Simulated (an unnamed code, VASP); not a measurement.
La2Fe2S2O3: VASP beside the unnamed code

```xyz
18
Lattice="2.0411 2.0433 -9.0708 2.0411 -2.0433 -9.0708 -8.1643 0.0000 0.0000" Properties=species:S:1:pos:R:3 pbc="T T T"
La   -0.0023    0.0000    3.3091
La   -0.0023    0.0000   14.8325
La   -4.0844    0.0000    3.3091
La   -4.0844    0.0000   14.8325
Fe   -0.0099    2.0433    0.0000
Fe    2.0685    0.0000    0.0000
Fe   -4.0920    2.0433    0.0000
Fe   -2.0136    0.0000    0.0000
S    -0.0073    0.0000    7.3576
S    -0.0073    0.0000   10.7839
S    -4.0895    0.0000    7.3576
S    -4.0894    0.0000   10.7839
O    -0.0026    2.0433    4.5348
O     2.0384    0.0000    4.5360
O     0.0068    0.0000    0.0000
O    -4.0848    2.0433    4.5348
O    -2.0437    0.0000    4.5360
O    -4.0753    0.0000    0.0000
```

Alike in both runs: functional PBE; k mesh 4 × 4 × 2; occupations gaussian, width 0.05 eV; collinear spin; Hubbard terms Fe d U = 4.0 eV.

The unnamed code relaxed the structure, and its values are those at the end. VASP's run is a single point on that final structure, the one shown.

```csv
,VASP,unnamed code
version,VASP 6.6.1,unnamed code
potentials or method,"VASP PAW PBE potentials, release 64 (La, Fe, S, O)","scalar-relativistic, plane waves, PAW"
plane-wave cutoff (eV),600,420
valence electrons in the cell,136,168
```

The unnamed code gave:

* gap on the k mesh at the Fermi level (eV): 2.13
* least direct gap on the mesh (eV): 2.30
* pressure (GPa): 0.0
* rms of the force components (eV/Å): 0.001
* net moment per atom (μB): 0.00
* size of the moment on the site where the two differ most (μB): 3.27

**Question.** Estimate VASP's values.

**Answer.** gap on the k mesh at the Fermi level (eV): 2.09; least direct gap on the mesh (eV): 2.29; pressure (GPa): -0.9; rms of the force components (eV/Å): 0.023; net moment per atom (μB): 0.00; size of the moment on the site where the two differ most (μB): 3.63.

Site moments also hang on the region over which each program counts them. The programs project onto different local orbitals, so the same U acts differently, and such runs can settle in different states. VASP's potentials hold 136 valence electrons a cell and the unnamed code's 168, so a difference there can come from the potentials and not from the codes. The unnamed code's warnings: saved state not lowest.

Spin-orbit coupling is off throughout.

Time and hardware:

- unnamed code: 6.6 min of wall time on 4 threads of an AMD EPYC (Zen 3), started by `dft run input.yaml --threads 4 --pin off --max-ram 10240MiB --backend cpu --events-out ev --progress --plain --runs-dir out`.

Each time is that of a single run on a host shared with other jobs, which can slow it. The unnamed code's time covers its whole relaxation, of 7 steps. The unnamed code was a development build.
